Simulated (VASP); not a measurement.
TiGe6Mo2, 9 atoms in the cell. Symmetry: Immm, No. 71, orthorhombic system. The conventional cell has a = 3.346 Å, b = 8.395 Å, c = 10.040 Å, α = 90.00°, β = 90.00°, γ = 90.00°. Ti (site symmetry mmm) has 10 Ge at 2.75 to 2.84 Å and 2 Ti at 3.35 Å and 2 Mo at 3.35 Å within 3.6 Å. Ge (site symmetry m2m) has 9 Ge at 2.72 to 3.35 Å and 4 Mo at 2.73 Å and 1 Ti at 2.84 Å within 3.6 Å. Ge (site symmetry m) has 3 Mo at 2.71 to 2.84 Å and 9 Ge at 2.71 to 3.41 Å and 2 Ti at 2.75 Å within 3.6 Å. Mo (site symmetry mm2) has 10 Ge at 2.71 to 2.84 Å and 3 Mo at 3.35 Å and 1 Ti at 3.35 Å within 3.6 Å. 

* Program: VASP 6.6.1
* Task: single point
* Functional: PBE
* Potentials or basis: VASP PAW PBE potentials, release 64 (Ti_sv, Ge_d, Mo_sv)
* Cutoff: 520 eV
* k mesh: 6 × 6 × 6
* Occupations: gaussian, width 0.2 eV
* Spin: no spin polarisation
* Dipole correction: no
* Further INCAR settings: ALGO = Normal; EDIFF = 1e-07; NBANDS = 72

Potentials or basis: VASP PAW PBE potentials, release 64 (Ti_sv, Ge_d, Mo_sv).

Launch:

```bash
$ cat potpaw_PBE.64/Ti_sv/POTCAR potpaw_PBE.64/Ge_d/POTCAR potpaw_PBE.64/Mo_sv/POTCAR > POTCAR
$ mpirun -np 1 vasp_std > vasp.out
```

Hardware: 1 thread of Intel(R) Xeon(R) 6975P-C (Granite Rapids), on a shared host.

Task: How long does it take, and how much memory?

Result: Run time: 6.6 min on 1 thread of Intel(R) Xeon(R) 6975P-C (Granite Rapids) (shared host), peak memory 0.5 GiB. Counts: scf iterations 18, k points 46.
